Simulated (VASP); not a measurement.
Input of a VASP 6.6.1 run:

INCAR

```
SYSTEM = MgSe
  ALGO = Normal
  EDIFF = 1E-6
  ENCUT = 600
  GGA = PS
  GGA_COMPAT = .FALSE.
  ISIF = 2
  ISMEAR = 0
  LASPH = .TRUE.
  LCHARG = .FALSE.
  LREAL = .FALSE.
  LWAVE = .FALSE.
  NBANDS = 11
  NELM = 120
  PREC = Accurate
  SIGMA = 0.02
```

Contents of KPOINTS:

```
k-points
0
G
  8 8 8
  0 0 0
```

The input POSCAR:

```
MgSe
1.0
    0.0000000000      2.9684194878      2.9684194878
    2.9684194878      0.0000000000      2.9684194878
    2.9684194878      2.9684194878      0.0000000000
Mg Se
1 1
Direct
    0.0000000000      0.0000000000      0.0000000000
    0.2500000000      0.2500000000      0.2500000000
```

Potentials or basis: VASP PAW PBE potentials, release 64 (Mg, Se).

Launch:

```console
$ cat potpaw_PBE.64/Mg/POTCAR potpaw_PBE.64/Se/POTCAR > POTCAR
$ mpirun -np 1 vasp_std > vasp.out
```

(1) Estimate the pressure.

(2) Predict the band gap on the k mesh.

## Answers

(1) 0.0 GPa.

(2) 2.52 eV, direct.

Caveat: the PAW data sets were made with another functional, which shifts forces and pressure a little.

The PBEsol single point behind this (2 atoms in its input) needed 35 s on one MPI rank of Intel Xeon 8259CL. The host was shared with other jobs, which can slow a run.
